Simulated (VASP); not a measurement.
# ZnCd2S3 (P4/mmm) in VASP: further runs, part 2 of 2

VASP 6.6.1. The steps go on from the part before.

## (3) Single point, PBE

This run uses another cell than the first one, of 23.46 Å³/atom.

Contents of INCAR:

```
SYSTEM = ZnCd2S3
  PREC = Accurate
  ENCUT = 520
  EDIFF = 1E-6
  ISMEAR = 0
  SIGMA = 0.1
  LREAL = .FALSE.
  LASPH = .TRUE.
  NELM = 80
  ALGO = Normal
  ISIF = 2
  LWAVE = .FALSE.
  LCHARG = .FALSE.
  GGA = PE
  NBANDS = 36
```

Contents of KPOINTS:

```
regular mesh
0
G
  8 8 8
  0 0 0
```

Contents of POSCAR:

```
ZnCd2S3
1.0
    4.7656030311      0.0000000000      0.0000000000
    0.0000000000      4.7656030311      0.0000000000
    0.0000000000      0.0000000000      6.1982771738
Zn Cd S
1 2 3
Direct
    0.5000000000      0.5000000000      0.5000000000
    0.0000000000      0.5000000000      0.0000000000
    0.5000000000      0.0000000000      0.0000000000
    0.0000000000      0.5000000000      0.5000000000
    0.5000000000      0.0000000000      0.5000000000
    0.0000000000      0.0000000000      0.5000000000
```

Potentials or basis: VASP PAW PBE potentials, release 64 (Zn, Cd, S).

On the command line:

```bash
$ cat potpaw_PBE.64/Zn/POTCAR potpaw_PBE.64/Cd/POTCAR potpaw_PBE.64/S/POTCAR > POTCAR
$ mpirun -np 1 vasp_std > vasp.out
```

OUTCAR:

```text
SYSTEM = ZnCd2S3
   PREC = Accurate
   ENCUT = 520
   EDIFF = 1E-6
   ISMEAR = 0
   LREAL = .FALSE.
   LASPH = .TRUE.
   NELM = 80
   ISIF = 2
   GGA = PE

 ion  position               nearest neighbor table
   1  0.500  0.500  0.500-   4 2.38   5 2.38   5 2.38   4 2.38
   2  0.000  0.500  0.000-   4 3.10   4 3.10   3 3.37   3 3.37   3 3.37   3 3.37
   3  0.500  0.000  0.000-   5 3.10   5 3.10   2 3.37   2 3.37   2 3.37   2 3.37
   4  0.000  0.500  0.500-   1 2.38   6 2.38   6 2.38   1 2.38   2 3.10   2 3.10
   5  0.500  0.000  0.500-   1 2.38   6 2.38   1 2.38   6 2.38   3 3.10   3 3.10
   6  0.000  0.000  0.500-   4 2.38   5 2.38   4 2.38   5 2.38

  LATTYP: Found a simple tetragonal cell.
 ALAT       =     4.7656030311
 C/A-ratio  =     1.3006280912

  Lattice vectors:

 A1 = (   4.7656030311,   0.0000000000,   0.0000000000)
 A2 = (   0.0000000000,   4.7656030311,   0.0000000000)
 A3 = (   0.0000000000,   0.0000000000,   6.1982771738)

Analysis of symmetry for initial positions (statically):
=====================================================================
 Subroutine PRICEL returns:
 Original cell was already a primitive cell.

 Routine SETGRP: Setting up the symmetry group for a
 simple tetragonal supercell.

 Subroutine GETGRP returns: Found 16 space group operations
 (whereof 16 operations were pure point group operations)
 out of a pool of 16 trial point group operations.

The static configuration has the point symmetry D_4h.

Analysis of symmetry for dynamics (positions and initial velocities):
=====================================================================
 Subroutine PRICEL returns:
 Original cell was already a primitive cell.

 Routine SETGRP: Setting up the symmetry group for a
 simple tetragonal supercell.

 Subroutine GETGRP returns: Found 16 space group operations
 (whereof 16 operations were pure point group operations)
 out of a pool of 16 trial point group operations.

The dynamic configuration has the point symmetry D_4h.
[... 123 lines left out ...]
   EFERMI_NEDOS =   21; number of points for ismear=-14 and -15
   IALGO  =     38    algorithm
   IMIX   =      4    mixing-type and parameters
     AMIX     =   0.40;   BMIX     =  1.00
     AMIX_MAG =   1.60;   BMIX_MAG =  1.00
  volume/ion in A,a.u.               =      23.46       158.33
  Fermi-wavevector in a.u.,A,eV,Ry     =   1.189517  2.247860 19.251560  1.414950
  Thomas-Fermi vector in A             =   2.325622
   LORBIT       =      0    0 simple, 1 ext, 2 COOP (PROOUT), +10 PAW based schemes
   GGA     = PE    functional components
   LHFCALC =     F    Hartree Fock is set to
   AEXX    =    0.0000 exact exchange contribution
   IVDW    =     0    specifies the selected vdW correction
   LEPSILON=     F    determine dielectric tensor
   LRPA    =     F    only Hartree local field effects (RPA)
 non-spin polarized calculation
 Gauss-broadening in eV      SIGMA  =   0.10
  energy-cutoff  :      520.00
  volume of cell :      140.77
 maximum number of plane-waves:      3824
 NGX is ok and might be reduce to    36

 number of electron      54.0000028 magnetization

 Free energy of the ion-electron system (eV)
  ---------------------------------------------------
  ext. energy  EPLUGINS =         0.00000000
  ---------------------------------------------------
  free energy    TOTEN  =       -14.22338876 eV

  energy without entropy =      -14.21267249  energy(sigma->0) =      -14.21803063

 E-fermi :   2.7871     XC(G=0):  -9.4648

 val. band max:        2.7824818900   @ k =   0.3750   0.3750   0.2500
 cond. band min:       2.8059433083   @ k =   0.3750   0.3750   0.3750
 fundamental gap:      0.0234614183
 Fermi energy:         2.7870818741

 k-point     1 :       0.0000    0.0000    0.0000
  band No.  band energies     occupation
      1     -13.3235      2.00000
      2     -10.2616      2.00000
      3      -7.5933      2.00000
      4      -5.7733      2.00000
      5      -5.6300      2.00000
      6      -5.5147      2.00000
[... 925 lines left out ...]
     35       8.8815      0.00000
     36       9.0195      0.00000

 [... further k-points ...]
[... 5 lines left out ...]
  --------------------------------------------------------------------------------------
  -------------------------------------------------------------------------------------
  Total       -0.0139768     -0.0139768      0.1100817      0.0000000      0.0000000     -0.0000000
  in kB       -0.1590782     -0.1590782      1.2529069      0.0000000      0.0000000     -0.0000000
  external PRESSURE =       0.3115835 kB  Pullay stress =       0.0000000 kB

 VOLUME and BASIS-vectors are now :
 -----------------------------------------------------------------------------
  energy-cutoff  :      520.00
  volume of cell :      140.77
      direct lattice vectors                 reciprocal lattice vectors
     4.765603031  0.000000000  0.000000000     0.209837033  0.000000000  0.000000000
     0.000000000  4.765603031  0.000000000     0.000000000  0.209837033  0.000000000
     0.000000000  0.000000000  6.198277174     0.000000000  0.000000000  0.161335154

 POSITION                                       TOTAL-FORCE (eV/Angst)
 -----------------------------------------------------------------------------------
      2.38280      2.38280      3.09914         0.000000      0.000000      0.000000
      0.00000      2.38280      0.00000         0.000000      0.000000      0.000000
      2.38280      0.00000      0.00000         0.000000      0.000000      0.000000
      0.00000      2.38280      3.09914         0.000000      0.000000      0.000000
      2.38280      0.00000      3.09914         0.000000      0.000000      0.000000
      0.00000      0.00000      3.09914         0.000000      0.000000      0.000000
 -----------------------------------------------------------------------------------
    total drift:                                0.000000      0.000000      0.000000

  FREE ENERGIE OF THE ION-ELECTRON SYSTEM (eV)
  ---------------------------------------------------
  free  energy   TOTEN  =       -14.2233887638 eV

  energy  without entropy=      -14.2126724929  energy(sigma->0) =      -14.21803063
```

Wall time 2.6 min (1 thread of AMD EPYC 9R45 (Zen 5), shared host); peak memory 0.43 GiB.

Results:

* Free energy: -14.2234 eV
* Pressure: 0.0 GPa
* Band gap on the k mesh: zero (bands 27 and 28 overlap by 2.38 eV)

The gap in the log of VASP goes by the Fermi energy; the results here count the filled bands.